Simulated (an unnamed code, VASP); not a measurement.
## MgO: VASP beside the unnamed code

The input INCAR:

```
PREC = Accurate
ENCUT = 840
EDIFF = 1E-6
ISMEAR = -1
SIGMA = 0.003
LREAL = False
LASPH = True
NELM = 120
ALGO = Normal
ISIF = 2
LWAVE = False
LCHARG = False
GGA = PE
NBANDS = 15
GGA_COMPAT = False
```

Contents of KPOINTS:

```
Automatic mesh
0
Gamma
  8 8 8
```

File POSCAR:

```
MgO
1.0
    0.0000000000      2.1496500000      2.1496500000
    2.1496500000      0.0000000000      2.1496500000
    2.1496500000      2.1496500000      0.0000000000
Mg O
1 1
Direct
    0.0000000000      0.0000000000      0.0000000000
    0.5000000000      0.5000000000      0.5000000000
```

Input for the unnamed code:

```yaml
crystal:
  lattice:
    - [0.0, 2.14965, 2.14965]
    - [2.14965, 0.0, 2.14965]
    - [2.14965, 2.14965, 0.0]
  atoms:
    - { symbol: Mg, position: [0.0, 0.0, 0.0] }
    - { symbol: O, position: [0.5, 0.5, 0.5] }
hamiltonian:
  xc: pbe
  pseudopotentials: { kind: paw }
basis:
  ecutwfc: 420
kpoints:
  mp_grid: { grid: [8, 8, 8] }
scf:
  occupations: { method: fermi_dirac, width: 0.003 }
  lower_state_search: "off"
  algorithm: density_mixing
  max_iter: 50
  mixing: {}
output:
  forces: true
  stress: true
```

Alike in both runs: task single point; functional PBE; k mesh 8 × 8 × 8; occupations fermi-dirac, width 0.003 eV; no spin polarisation.

|  | VASP | unnamed code |
| --- | --- | --- |
| version | VASP 6.6.1 | unnamed code |
| potentials or method | VASP PAW PBE potentials, release 64 (Mg_sv, O) | PAW, plane waves, scalar-relativistic |
| plane-wave cutoff (eV) | 840 | 420 |
| valence electrons in the cell | 16 | 16 |

|  | VASP | unnamed code | unnamed code less VASP |
| --- | --- | --- | --- |
| pressure (GPa) | -4.5 | -4.5 | 0.00 |

How long it took:

|  | VASP | unnamed code |
| --- | --- | --- |
| wall time | not given | 0.36 s |
| run on | 1 core | 2 threads |
| processor | AMD EPYC 7R13 (Zen 3) | Arm Neoverse V2 |
| launch command | `mpirun -np 1 vasp_std > vasp.out` | `dft run input.yaml --threads 2 --pin off --max-ram 5120MiB --backend cpu --events-out ev --progress --plain --runs-dir out` |

Each run was timed once on a shared host, so it is rough. A run may also have computed things that aren't shown. The unnamed code was a development build.
